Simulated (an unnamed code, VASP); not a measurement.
**Cr: VASP beside the unnamed code**

File POSCAR:

```
Cr
1.0
   -1.4419500000      1.4419500000      1.4419500000
    1.4419500000     -1.4419500000      1.4419500000
    1.4419500000      1.4419500000     -1.4419500000
Cr
1
Direct
    0.0000000000      0.0000000000      0.0000000000
```

The input INCAR.step1:

```
ALGO     = Normal         # electronic algorithm
EDIFF    = 1E-5           # SCF threshold, eV
EDIFFG   = -0.005         # ionic threshold
ENCUT    = 550            # plane-wave cutoff, eV
GGA      = PE             # functional
GGA_COMPAT= F            
IBRION   = 2              # ionic algorithm
ISIF     = 3              # what is computed and relaxed
ISMEAR   = 0              # smearing method
LASPH    = T              # aspherical terms in the spheres
LCHARG   = F              # write CHGCAR
LREAL    = F              # projectors in reciprocal space
LWAVE    = T              # write WAVECAR
NELM     = 120            # most SCF steps
NELMIN   = 4            
NSW      = 100            # ionic steps
PREC     = Accurate       # precision mode
SIGMA    = 0.1            # smearing width, eV
```

File INCAR.step2:

```
ALGO     = Normal         # electronic algorithm
EDIFF    = 1E-7           # SCF threshold, eV
EDIFFG   = -0.05          # ionic threshold
ENCUT    = 550            # plane-wave cutoff, eV
GGA_COMPAT= F            
IBRION   = 2              # ionic algorithm
ISIF     = 3              # what is computed and relaxed
ISMEAR   = 0              # smearing method
ISTART   = 1            
LASPH    = T              # aspherical terms in the spheres
LCHARG   = F              # write CHGCAR
LMIXTAU  = T            
LREAL    = F              # projectors in reciprocal space
LWAVE    = F              # write WAVECAR
METAGGA  = R2SCAN         # meta-GGA
NELM     = 120            # most SCF steps
NELMIN   = 4            
NSW      = 100            # ionic steps
PREC     = Accurate       # precision mode
SIGMA    = 0.1            # smearing width, eV
```

The input KPOINTS:

```
k-points
0
Gamma
  10 10 10
```

Input for the unnamed code:

```yaml
crystal:
  lattice:
    - [-1.44195, 1.44195, 1.44195]
    - [1.44195, -1.44195, 1.44195]
    - [1.44195, 1.44195, -1.44195]
  atoms:
    - { symbol: Cr, position: [0.0, 0.0, 0.0] }
basis:
  ecutwfc: 500
kpoints:
  mp_grid: { grid: [10, 10, 10] }
hamiltonian:
  xc: r2scan
scf:
  occupations: { method: gaussian, width: 0.1 }
output:
  forces: true
  stress: true
  eigenvalues: true
relax:
  adjacent_minimum: "off"
  f_tol: 0.05
  max_steps: 80
  cell: { stress_tol: 0.5 }
```

Alike in both runs: task relaxation of cell and atoms; functional r2SCAN; k mesh 10 × 10 × 10; occupations gaussian, width 0.1 eV; no spin polarisation.

|  | VASP | unnamed code |
| --- | --- | --- |
| version | VASP 6.6.1 | unnamed code |
| potentials or method | VASP PAW PBE potentials, release 64 (Cr_pv) | scalar-relativistic, plane waves, PAW |
| plane-wave cutoff (eV) | 550 | 500 |
| valence electrons in the cell | 12 | 14 |

```tsv
	VASP	unnamed code	unnamed code less VASP
gap on the k mesh at the Fermi level, each at its own relaxed structure (eV)	none	none	-
relaxed volume (Å³/atom)	11.39	11.35	-0.044
relaxed length of the cell vector where the two differ most in proportion (Å)	2.455	2.452	-0.0032
```

VASP's potentials were made for PBE, not for r2SCAN. A gap of «none» marks a metal or a gap that the smearing closes. VASP's potentials hold 12 valence electrons a cell and the unnamed code's 14, so a difference there can come from the potentials and not from the codes.

Cost of the runs:

- unnamed code: 2 s of wall time on 8 threads of an Intel Xeon at 2.7 GHz, started by `dft run input.yaml --threads 8 --pin off --max-ram 20480MiB --backend cpu --events-out ev --progress --plain --runs-dir out`.

Each time is that of a single run on a shared host, so it is rough. The unnamed code's time covers its whole relaxation, of 4 steps. The unnamed code was a development build. These times show the scale of the cost.
